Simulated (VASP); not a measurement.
The system is HfO2.

```
Hf O
1.0
     0.00000    2.52918    2.52918
     2.52918    0.00000    2.52918
     2.52918    2.52918    0.00000
Hf O
1 2
Direct
  0.00000 0.00000 0.00000
  0.25000 0.25000 0.25000
  0.75000 0.75000 0.75000
```

Base run:

| Item | Value |
| --- | --- |
| Program | VASP 6.6.1 |
| Functional | r2SCANh |
| Potentials or basis | VASP PAW PBE potentials, release 64 (Hf_pv, O) |
| Cutoff | 520 eV |
| k mesh | 6 × 6 × 6 |
| Occupations | gaussian, width 0.01 eV |
| Spin | no spin polarisation |

Its results: band gap on the k mesh 5.16 eV; pressure -5.8 GPa.

**Question.** The run is repeated on the same cell with these changes: functional from r2SCANh to HSE06; share of exact exchange from 0.1 to 0.25. What comes out?

**Answer.** Band gap on the k mesh 5.36 eV; pressure -5.3 GPa.

Caveats: the cell stands under tension; the PAW data sets were made with another functional, which shifts forces and pressure a little; spin-orbit coupling is left out, which moves the levels of the heavy elements.

A k mesh can miss the band edges.

Wall times with 3 atoms in the input: HSE06 single point, 37 min; r2SCANh single point, 49 min. They ran on 2 MPI ranks of Intel Xeon Platinum 8259CL (Skylake/Cascade Lake). Launch command: `mpirun -np 2 vasp_std > vasp.out`. The times give a sense of scale, and aren't a controlled comparison. The hosts were shared, so the times are rough.
